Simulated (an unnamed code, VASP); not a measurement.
# Cu: VASP beside the unnamed code

```
Cu
1.0
    -1.44279    1.44279    1.44489
     1.44279   -1.44279    1.44489
     1.44279    1.44279   -1.44489
Cu
1
Direct
  0.00000 0.00000 0.00000
```

Change from the starting cell: strain +0.000 along x and y, +0.050 along z, atoms carried along.

Alike in both runs: task single point; functional r2SCAN; k mesh 24 × 24 × 24; occupations gaussian, width 0.15 eV; no spin polarisation.

```csv
,VASP,unnamed code
version,VASP 6.6.1,unnamed code
potentials or method,"VASP PAW PBE potentials, release 64 (Cu)","scalar-relativistic, plane waves, PAW"
plane-wave cutoff (eV),520,500
valence electrons in the cell,11,19
```

```csv
,VASP,unnamed code,unnamed code less VASP
gap on the k mesh at the Fermi level (eV),none,none,-
pressure (GPa),-6.2,-6.8,-0.57
```

VASP's potentials were made for PBE, not for r2SCAN. A gap of «none» marks a metal or a gap that the smearing closes. The functional is the same, so the differences come from potentials, cutoffs and numerics. VASP's potentials hold 11 valence electrons a cell and the unnamed code's 19, so a difference there can come from the potentials and not from the codes.

Run times:

- unnamed code: 16 s of wall time on 1 thread of an Intel Xeon at 2.7 GHz, started by `dft run input.yaml --threads 1 --pin off --max-ram 2560MiB --backend cpu --events-out ev --progress --plain --runs-dir out`.

Each run was timed once on a shared host, so it is rough. A run may also have computed things that aren't shown. The unnamed code was a development build.
